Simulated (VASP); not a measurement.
# Ga3Sb (P1) in VASP: further runs

Runs on Ga3Sb. Level: PBEsol. Tasks: single point.

Everything below comes from runs of VASP 6.6.1. Logs are shortened: lines on timing, memory, paths and dates and some standing lists are left out, and cuts for length are marked.

**1. The cell of the first run**

The typed cell holds 4 atoms: a = 5.707 Å, b = 5.657 Å, c = 5.623 Å, α = 135.09°, β = 134.74°, γ = 65.87°.

**2. Single point, PBEsol**

The input, INCAR:

```
SYSTEM = Ga3Sb
  ALGO = Normal
  EDIFF = 1E-6
  ENCUT = 520
  GGA = PS
  ISIF = 2
  ISMEAR = 0
  LASPH = .TRUE.
  LCHARG = .FALSE.
  LREAL = .FALSE.
  LWAVE = .FALSE.
  NBANDS = 30
  NELM = 80
  PREC = Accurate
  SIGMA = 0.1
```

The input, KPOINTS:

```
k-points
0
G
  2 2 4
  0 0 0
```

The input, POSCAR:

```
Ga3Sb
1.0
   -2.1663035178      2.2355012328      4.7837803967
    2.1768057997     -2.1594491492      4.7540546699
    2.1316198708      2.1247655022     -4.7492920627
Ga Sb
3 1
Direct
    0.7334914133      0.2470501042      0.4865546657
    0.2783381382      0.7467488515      0.5360117307
    0.5246407021      0.5064318203      0.0430161733
   -0.0078591349      0.0201597797     -0.0046949989
```

Potentials or basis: VASP PAW PBE potentials, release 64 (Ga_d, Sb).

Launch:

```console
cat potpaw_PBE.64/Ga_d/POTCAR potpaw_PBE.64/Sb/POTCAR > POTCAR
mpirun -np 1 vasp_std > vasp.out
```

OUTCAR:

```text
SYSTEM = Ga3Sb
   EDIFF = 1E-6
   ENCUT = 520
   GGA = PS
   ISIF = 2
   ISMEAR = 0
   LASPH = .TRUE.
   LREAL = .FALSE.
   NELM = 80
   PREC = Accurate

 ion  position               nearest neighbor table
   1  0.733  0.247  0.487-   2 2.89   4 3.12   4 3.19   4 3.26   4 3.33
   2  0.278  0.747  0.536-   1 2.89   4 3.10   4 3.15   4 3.22
   3  0.525  0.506  0.043-   4 2.90   4 2.95   4 3.19   4 3.24
   4  0.992  0.020  0.995-   3 2.90   3 2.95   2 3.10   1 3.12   2 3.15   1 3.19   3 3.19   2 3.22
                             3 3.24   1 3.26   1 3.33

  LATTYP: Found a triclinic cell.
 ALAT       =     4.3085679055
 B/A-ratio  =     1.4113455808
 C/A-ratio  =     1.3129876436
 COS(alpha) =     0.0043264630
 COS(beta)  =     0.3887811374
 COS(gamma) =     0.6970742576

  Lattice vectors:

 A1 = (   4.3084256705,  -0.0346836470,   0.0047626072)
 A2 = (   4.2737420235,   4.3255830880,   0.0392509412)
 A3 = (   2.1768057997,  -2.1594491492,   4.7540546699)

Analysis of symmetry for initial positions (statically):
=====================================================================
 Subroutine PRICEL returns:
 Original cell was already a primitive cell.

 Routine SETGRP: Setting up the symmetry group for a
 triclinic supercell.

 Subroutine GETGRP returns: Found  1 space group operations
 (whereof  1 operations were pure point group operations)
 out of a pool of  2 trial point group operations.

The static configuration has the point symmetry C_1 .

Analysis of symmetry for dynamics (positions and initial velocities):
=====================================================================
 Subroutine PRICEL returns:
 Original cell was already a primitive cell.

 Routine SETGRP: Setting up the symmetry group for a
 triclinic supercell.

 Subroutine GETGRP returns: Found  1 space group operations
 (whereof  1 operations were pure point group operations)
 out of a pool of  2 trial point group operations.

The dynamic configuration has the point symmetry C_1 .

 Subroutine INISYM returns: Found  1 space group operations
 (whereof  1 operations are pure point group operations),
 and found     1 'primitive' translations

----------------------------------------------------------------------------------------

                                     Primitive cell

  volume of cell :      89.5768

  direct lattice vectors                    reciprocal lattice vectors
    -2.166303518  2.235501233  4.783780397     0.001725930  0.228542630  0.103021359
     2.176805800 -2.159449149  4.754054670     0.231995933  0.001018196  0.104582022
     2.131619871  2.124765502 -4.749292063     0.233967042  0.231221474 -0.002101322

  length of vectors
     5.707441772  5.657096421  5.622651226     0.250695259  0.254480940  0.328950395

  position of ions in fractional coordinates (direct lattice)
     0.733491413  0.247050104  0.486554666
     0.278338138  0.746748852  0.536011731
     0.524640702  0.506431820  0.043016173
     0.992140865  0.020159780  0.995305001

  ion indices of the primitive-cell ions
   primitive index   ion index
                 1           1
                 2           2
                 3           3
                 4           4

----------------------------------------------------------------------------------------

 KPOINTS: k-points

Automatic generation of k-mesh.
 Grid dimensions read from file:
 generate k-points for:    2    2    4

 Generating k-lattice:

  Cartesian coordinates                     Fractional coordinates (reciprocal lattice)
     0.000862965  0.114271315  0.051510680     0.500000000  0.000000000 -0.000000000
     0.115997966  0.000509098  0.052291011     0.000000000  0.500000000 -0.000000000
     0.058491761  0.057805368 -0.000525331     0.000000000 -0.000000000  0.250000000

  Length of vectors
     0.125347630  0.127240470  0.082237599

  Shift w.r.t. Gamma in fractional coordinates (k-lattice)
     0.000000000  0.000000000  0.000000000

 Subroutine IBZKPT returns following result:
 ===========================================

 Found     12 irreducible k-points:

 Following reciprocal coordinates:
            Coordinates               Weight
  0.000000  0.000000  0.000000      1.000000
  0.500000  0.000000 -0.000000      1.000000
  0.000000  0.500000  0.000000      1.000000
  0.500000  0.500000  0.000000      1.000000
  0.000000 -0.000000  0.250000      2.000000
  0.500000 -0.000000  0.250000      2.000000
  0.000000  0.500000  0.250000      2.000000
  0.500000  0.500000  0.250000      2.000000
  0.000000 -0.000000  0.500000      1.000000
  0.500000 -0.000000  0.500000      1.000000
  0.000000  0.500000  0.500000      1.000000
  0.500000  0.500000  0.500000      1.000000
   k-points           NKPTS =     12   k-points in BZ     NKDIM =     12   number of bands    NBANDS=     30
   number of dos      NEDOS =    301   number of ions     NIONS =      4
   total plane-waves  NPLWV =  74088
   dimension x,y,z NGX =    42 NGY =   42 NGZ =   42
   dimension x,y,z NGXF=    84 NGYF=   84 NGZF=   84
   ions per type =               3   1
   NGX,Y,Z   is equivalent  to a cutoff of  12.23, 12.34, 12.42 a.u.
   NGXF,Y,Z  is equivalent  to a cutoff of  24.47, 24.69, 24.84 a.u.
 SYSTEM =  Ga3Sb
   PREC   = accura    normal or accurate (medium, high low for compatibility)
   ISTART =      0    job   : 0-new  1-cont  2-samecut
   ICHARG =      2    charge: 1-file 2-atom 10-const
   ISPIN  =      1    spin polarized calculation?
   LNONCOLLINEAR =      F non collinear calculations
   LSORBIT =      F    spin-orbit coupling
   LASPH  =      T    aspherical Exc in radial PAW
   ENCUT  =  520.0 eV  38.22 Ry    6.18 a.u.  10.61 10.52 10.45*2*pi/ulx,y,z
   NELM   =     80;   NELMIN=  2; NELMDL= -5     # of ELM steps
   EDIFF  = 0.1E-05   stopping-criterion for ELM
   LREAL  =      F    real-space projection
   EDIFFG = 0.1E-04   stopping-criterion for IOM
   NSW    =      0    number of steps for IOM
   IBRION =     -1    ionic relax: 0-MD 1-quasi-New 2-CG
   NFREE  =      0    steps in history (QN), initial steepest desc. (CG)
   ISIF   =      2    stress and relaxation
   ISYM   =      2    0-nonsym 1-usesym 2-fastsym
   POTIM  = 0.5000    time-step for ionic-motion
   TEBEG  =    0.0;   TEEND  =   0.0 temperature during run
   PSTRESS=    0.0 pullay stress
   NELECT =      44.0000    total number of electrons
   NUPDOWN=      -1.0000    fix difference up-down
   EMIN   =  10.00;   EMAX   =-10.00  energy-range for DOS
   EFERMI =   0.00;   METHOD = LEGACY
   ISMEAR =     0;   SIGMA  =   0.10  broadening in eV -4-tet -1-fermi 0-gaus
   EFERMI_NEDOS =   21; number of points for ismear=-14 and -15
   IALGO  =     38    algorithm
   IMIX   =      4    mixing-type and parameters
     AMIX     =   0.40;   BMIX     =  1.00
     AMIX_MAG =   1.60;   BMIX_MAG =  1.00
  volume/ion in A,a.u.               =      22.39       151.12
  Fermi-wavevector in a.u.,A,eV,Ry     =   1.291697  2.440953 22.701048  1.668480
  Thomas-Fermi vector in A             =   2.423450
   LORBIT       =      0    0 simple, 1 ext, 2 COOP (PROOUT), +10 PAW based schemes
   GGA     = PS    functional components
   LHFCALC =     F    Hartree Fock is set to
   AEXX    =    0.0000 exact exchange contribution
   IVDW    =     0    specifies the selected vdW correction
   LEPSILON=     F    determine dielectric tensor
   LRPA    =     F    only Hartree local field effects (RPA)
 non-spin polarized calculation
 Gauss-broadening in eV      SIGMA  =   0.10
  energy-cutoff  :      520.00
  volume of cell :       89.58
 maximum number of plane-waves:      2423
   NGX = 21   NGY = 21   NGZ = 21

 number of electron      44.0000003 magnetization

 Free energy of the ion-electron system (eV)
  ---------------------------------------------------
  ext. energy  EPLUGINS =         0.00000000
  ---------------------------------------------------
  free energy    TOTEN  =       -13.66107219 eV

  energy without entropy =      -13.63659658  energy(sigma->0) =      -13.64883439

 E-fermi :   5.6099     XC(G=0): -10.5283

 val. band max:        5.5955151609   @ k =   0.0000  -0.0000   0.5000
 cond. band min:       5.6199711185   @ k =   0.5000   0.0000  -0.0000
 fundamental gap:      0.0244559576
 Fermi energy:         5.6099088688

 k-point     1 :       0.0000    0.0000    0.0000
  band No.  band energies     occupation
      1      -9.1337      2.00000
      2      -9.1248      2.00000
      3      -9.1041      2.00000
      4      -9.0865      2.00000
      5      -9.0660      2.00000
      6      -9.0613      2.00000
[... 22 lines left out ...]
     29      13.1731      0.00000
     30      13.6599      0.00000

 k-point     2 :       0.5000    0.0000   -0.0000
  band No.  band energies     occupation
      1      -9.1151      2.00000
      2      -9.1088      2.00000
      3      -9.0938      2.00000
      4      -9.0853      2.00000
      5      -9.0652      2.00000
      6      -9.0206      2.00000
[... 22 lines left out ...]
     29       9.4881      0.00000
     30      12.1513      0.00000

 k-point     3 :       0.0000    0.5000    0.0000
  band No.  band energies     occupation
      1      -9.1276      2.00000
      2      -9.1181      2.00000
      3      -9.0857      2.00000
      4      -9.0846      2.00000
      5      -9.0632      2.00000
      6      -9.0280      2.00000
[... 22 lines left out ...]
     29       9.6010      0.00000
     30      12.4604      0.00000

 k-point     4 :       0.5000    0.5000    0.0000
  band No.  band energies     occupation
      1      -9.1442      2.00000
      2      -9.1015      2.00000
      3      -9.0967      2.00000
      4      -9.0888      2.00000
      5      -9.0710      2.00000
      6      -9.0666      2.00000
[... 220 lines left out ...]
     29       9.7928      0.00000
     30      12.4766      0.00000

 k-point    11 :       0.0000    0.5000    0.5000
  band No.  band energies     occupation
      1      -9.1284      2.00000
      2      -9.1211      2.00000
      3      -9.0928      2.00000
      4      -9.0812      2.00000
      5      -9.0734      2.00000
      6      -9.0338      2.00000
[... 22 lines left out ...]
     29       9.6055      0.00000
     30      12.3875      0.00000

 k-point    12 :       0.5000    0.5000    0.5000
  band No.  band energies     occupation
      1      -9.1522      2.00000
      2      -9.1392      2.00000
      3      -9.1367      2.00000
      4      -9.1156      2.00000
      5      -9.0904      2.00000
      6      -9.0680      2.00000
[... 22 lines left out ...]
     29      11.3390      0.00000
     30      11.6257      0.00000

------------------------ aborting loop because EDIFF is reached ----------------------------------------

  FORCE on cell =-STRESS in cart. coord.  units (eV):
  Direction    XX          YY          ZZ          XY          YZ          ZX
  --------------------------------------------------------------------------------------
  -------------------------------------------------------------------------------------
  Total        0.2969800      0.8937510     -3.6318001      0.2611185      0.9092462      0.3806387
  in kB        5.3118055     15.9856913    -64.9586276      4.6703840     16.2628402      6.8081292
  external PRESSURE =     -14.5537103 kB  Pullay stress =       0.0000000 kB

 VOLUME and BASIS-vectors are now :
 -----------------------------------------------------------------------------
  energy-cutoff  :      520.00
  volume of cell :       89.58
      direct lattice vectors                 reciprocal lattice vectors
    -2.166303518  2.235501233  4.783780397     0.001725930  0.228542630  0.103021359
     2.176805800 -2.159449149  4.754054670     0.231995933  0.001018196  0.104582022
     2.131619871  2.124765502 -4.749292063     0.233967042  0.231221474 -0.002101322

 POSITION                                       TOTAL-FORCE (eV/Angst)
 -----------------------------------------------------------------------------------
     -0.01404      2.14004      2.37256         0.088696      0.120114     -0.201282
      2.16514      0.14856      2.33592        -0.171951     -0.151255      0.015337
      0.05757      0.17062      4.71307        -0.069496     -0.101485      0.079133
      0.01622      4.28919      0.11503         0.152752      0.132627      0.106812
 -----------------------------------------------------------------------------------
    total drift:                               -0.000354      0.000665     -0.000429

  FREE ENERGIE OF THE ION-ELECTRON SYSTEM (eV)
  ---------------------------------------------------
  free  energy   TOTEN  =       -13.6610721940 eV

  energy  without entropy=      -13.6365965813  energy(sigma->0) =      -13.64883439
```

It took 77 s on 1 thread of Intel Xeon Platinum 8259CL at 2.50GHz (Skylake/Cascade Lake), shared host; peak memory 0.25 GiB.

Results:

```yaml
Free_energy: -13.6611 eV
Pressure: -1.5 GPa
Largest_force: 0.251 eV/Å
Band_gap_on_the_k_mesh: zero (band 22 reaches 7.51 eV, above the bottom of band 23 at 4.82 eV)
```

Forces on the atoms (eV/Å):
```
Ga   0.089  0.120 -0.201
Ga  -0.172 -0.151  0.015
Ga  -0.069 -0.101  0.079
Sb   0.153  0.133  0.107
```

Stress tensor (GPa, compression positive):
```
 0.53  0.47  0.68
 0.47  1.60  1.63
 0.68  1.63 -6.50
```

Caveat: the k points lie up to 0.80 Å⁻¹ apart; the PAW data sets were made with another functional, which shifts forces and pressure a little; spin-orbit coupling is left out, which moves the levels of the heavy elements.

**3. Single point, PBEsol**

The input, INCAR:

```
PREC = Accurate
ENCUT = 520
EDIFF = 1E-6
ISMEAR = 0
SIGMA = 0.1
LREAL = F
LASPH = T
NELM = 60
ALGO = Fast
ISIF = 2
LWAVE = F
LCHARG = F
GGA = PS
NBANDS = 30
```

The input, KPOINTS:

```
Automatic mesh
0
Gamma
  4 4 6
```

POSCAR is that of step 2.

Potentials or basis: VASP PAW PBE potentials, release 64 (Ga_d, Sb).

Launch:

```console
cat potpaw_PBE.64/Ga_d/POTCAR potpaw_PBE.64/Sb/POTCAR > POTCAR
mpirun -np 1 vasp_std > vasp.out
```

Wall time 5.4 min (1 thread of Intel Xeon Platinum 8259CL at 2.50GHz (Skylake/Cascade Lake), shared host); peak memory 0.32 GiB.

It converged, with:

| Property | Result |
| --- | --- |
| Free energy | -14.1547 eV |
| Pressure | -3.0 GPa |
| Largest force | 0.247 eV/Å |
| Band gap on the k mesh | zero (band 22 reaches 7.54 eV, above the bottom of band 23 at 4.16 eV) |

Forces in eV/Å, atoms in the order of the input:
```
Ga   0.048  0.091  0.026
Ga  -0.062 -0.058  0.059
Ga  -0.017 -0.240 -0.058
Sb   0.031  0.207 -0.027
```

Stress tensor (GPa, compression positive):
```
-2.65  0.77  1.05
 0.77 -1.42  1.26
 1.05  1.26 -4.85
```

Levels at points of the mesh, in eV from the Fermi level:
| k point | band 18 | band 19 | band 20 | band 21 | band 22 | band 23 | band 24 | band 25 | band 26 | band 27 |
| --- | --- | --- | --- | --- | --- | --- | --- | --- | --- | --- |
| (0.00, 0.00, 0.00) | -3.81 | -2.88 | -1.93 | -1.68 | -1.53 | -0.20 | -0.09 | 1.01 | 1.27 | 4.35 |
| (0.50, 0.00, 0.00) | -5.00 | -4.86 | -1.02 | -0.68 | 0.04 | 0.99 | 1.48 | 2.75 | 2.94 | 3.32 |
| (0.00, 0.50, 0.00) | -5.39 | -4.90 | -1.05 | -0.44 | -0.05 | 0.56 | 1.49 | 2.65 | 2.91 | 3.31 |
| (0.50, 0.50, 0.00) | -5.63 | -5.02 | -4.34 | -3.87 | -0.59 | -0.05 | 0.36 | 1.13 | 6.34 | 6.78 |
| (0.00, 0.00, 0.50) | -5.65 | -5.15 | -4.42 | -3.92 | -0.55 | -0.02 | 0.55 | 1.22 | 6.34 | 6.73 |
| (0.50, 0.00, 0.50) | -5.36 | -4.95 | -0.98 | -0.54 | -0.07 | 0.61 | 1.47 | 2.63 | 2.96 | 3.37 |
| (0.00, 0.50, 0.50) | -5.67 | -4.99 | -0.85 | -0.46 | 0.08 | 0.41 | 1.68 | 3.05 | 3.25 | 3.60 |
| (0.50, 0.50, 0.50) | -3.71 | -2.83 | -2.74 | -2.34 | 1.95 | 2.70 | 2.79 | 3.94 | 4.00 | 4.36 |

Caveat: the k points lie up to 0.40 Å⁻¹ apart; the PAW data sets were made with another functional, which shifts forces and pressure a little; spin-orbit coupling is left out, which moves the levels of the heavy elements.
